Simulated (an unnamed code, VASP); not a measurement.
**LiNbO3: VASP beside the unnamed code**

The input INCAR:

```
SYSTEM = LiNbO3
PREC = Accurate
ENCUT = 520
EDIFF = 1E-7
ISMEAR = 0
SIGMA = 0.05
LREAL = .FALSE.
LASPH = .TRUE.
NELM = 60
ALGO = Normal
ISIF = 2
LWAVE = .FALSE.
LCHARG = .FALSE.
GGA = PE
NBANDS = 45
```

KPOINTS

```
Automatic mesh
0
G
  6 6 6
  0 0 0
```

The input POSCAR:

```
LiNbO3
1.0
    2.4896500000      1.4374000978      4.4452000000
   -2.4896500000      1.4374000978      4.4452000000
    0.0000000000     -2.8748001953      4.4452000000
Li Nb O
2 2 6
Direct
    0.2500000000      0.2500000000      0.2500000000
    0.7500000000      0.7500000000      0.7500000000
    0.0000000000      0.0000000000      0.0000000000
    0.5000000000      0.5000000000      0.5000000000
    0.1303353734      0.3696646266      0.7500000000
    0.7500000000      0.1303353734      0.3696646266
    0.3696646266      0.7500000000      0.1303353734
    0.8696646266      0.6303353734      0.2500000000
    0.2500000000      0.8696646266      0.6303353734
    0.6303353734      0.2500000000      0.8696646266
```

Input for the unnamed code:

```yaml
crystal:
  lattice:
    - [2.48965, 1.4374000978, 4.4452]
    - [-2.48965, 1.4374000978, 4.4452]
    - [0.0, -2.8748001953, 4.4452]
  atoms:
    - { symbol: Li, position: [0.25, 0.25, 0.25] }
    - { symbol: Li, position: [0.75, 0.75, 0.75] }
    - { symbol: Nb, position: [0.0, 0.0, 0.0] }
    - { symbol: Nb, position: [0.5, 0.5, 0.5] }
    - { symbol: O, position: [0.1303353734, 0.3696646266, 0.75] }
    - { symbol: O, position: [0.75, 0.1303353734, 0.3696646266] }
    - { symbol: O, position: [0.3696646266, 0.75, 0.1303353734] }
    - { symbol: O, position: [0.8696646266, 0.6303353734, 0.25] }
    - { symbol: O, position: [0.25, 0.8696646266, 0.6303353734] }
    - { symbol: O, position: [0.6303353734, 0.25, 0.8696646266] }
basis:
  ecutwfc: 520.0
kpoints:
  mp_grid: { grid: [6, 6, 6] }
hamiltonian:
  xc: pbe
  pseudopotentials: { kind: paw, paw: { folder: soft_1 } }
scf:
  occupations: { method: gaussian, width: 0.05 }
output:
  forces: true
  stress: true
  eigenvalues: true
```

Alike in both runs: task single point; functional PBE; k mesh 6 × 6 × 6; occupations gaussian, width 0.05 eV; no spin polarisation.

|  | VASP | unnamed code |
| --- | --- | --- |
| version | VASP 6.6.1 | unnamed code |
| potentials or method | VASP PAW PBE potentials, release 64 (Li_sv, Nb_sv, O) | scalar-relativistic, plane waves, PAW |
| plane-wave cutoff (eV) | 520 | 520 |
| valence electrons in the cell | 68 | 68 |

The unnamed code gave:

```
gap on the k mesh at the Fermi level (eV) : 2.94
least direct gap on the mesh (eV)         : 3.03
rms of the force components (eV/Å)        : 0.532
```

Question: What did VASP give for the same quantities?

Answer: gap on the k mesh at the Fermi level (eV): 2.91; least direct gap on the mesh (eV): 3.01; rms of the force components (eV/Å): 0.514.

Atom by atom the forces differ by 0.018 eV/Å (rms over components).

Noted on VASP's run: the cutoff is under 1.25 times that of the potentials, so the pressure is a little rough.

Run times:

- unnamed code: 11 s of wall time on 2 threads of an Arm Neoverse N1, started by `dft run input.yaml --threads 2 --pin off --max-ram 4096MiB --backend cpu --events-out ev --progress --plain --runs-dir out`.

Each time is that of a single run on a shared host, so it is rough. A time includes anything else that the run computed. The unnamed code was a development build. These times show the scale of the cost.
